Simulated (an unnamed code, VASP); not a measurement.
# One calculation of Mn, two programs

```
Mn
1.0
     4.54677    0.00000    0.00000
     0.00000    4.54677    0.00000
     0.00000    0.00000    4.54677
Mn
8
Direct
  0.00000 0.00000 0.00000
  0.50000 0.50000 0.50000
  0.25000 0.00000 0.50000
  0.75000 0.00000 0.50000
  0.50000 0.25000 0.00000
  0.50000 0.75000 0.00000
  0.00000 0.50000 0.25000
  0.00000 0.50000 0.75000
```

Alike in both runs: task relaxation of cell and atoms; functional LDA; k mesh 6 × 6 × 6; occupations fermi-dirac, width 0.1 eV; no spin polarisation.

```csv
,VASP,unnamed code
version,VASP 6.6.1,unnamed code
potentials or method,"VASP PAW LDA potentials, release 64 (Mn_pv)","plane waves (420 eV) with PAW, scalar-relativistic"
plane-wave cutoff (eV),600,420
valence electrons in the cell,104,120
```

```tsv
	VASP	unnamed code	unnamed code less VASP
relaxed volume (Å³/atom)	10.15	10.13	-0.016
relaxed length of the cell vector where the two differ most in proportion (Å)	4.330	4.327	-0.0022
```

The unnamed code warns that its potentials were made for another functional, while VASP's fit it. LDA's correlation is that of Perdew and Zunger in VASP and of Perdew and Wang (1992) in the unnamed code. VASP's potentials hold 104 valence electrons a cell and the unnamed code's 120, so a difference there can come from the potentials and not from the codes.

Run times:

|  | VASP | unnamed code |
| --- | --- | --- |
| wall time | not given | 9.1 s |
| run on | 1 core | 4 threads |
| processor | Intel Xeon 6975P-C (Granite Rapids) | Intel Xeon 6975P-C (Granite Rapids) |
| launch command | `mpirun -np 1 vasp_std > vasp.out` | `dft run input.yaml --threads 4 --pin off --max-ram 8192MiB --backend cpu --events-out ev --progress --plain --runs-dir out` |

Each run was timed once on a shared host, so it is rough. The unnamed code's time covers its whole relaxation, of 7 steps. The unnamed code was a development build. These times show the scale of the cost.
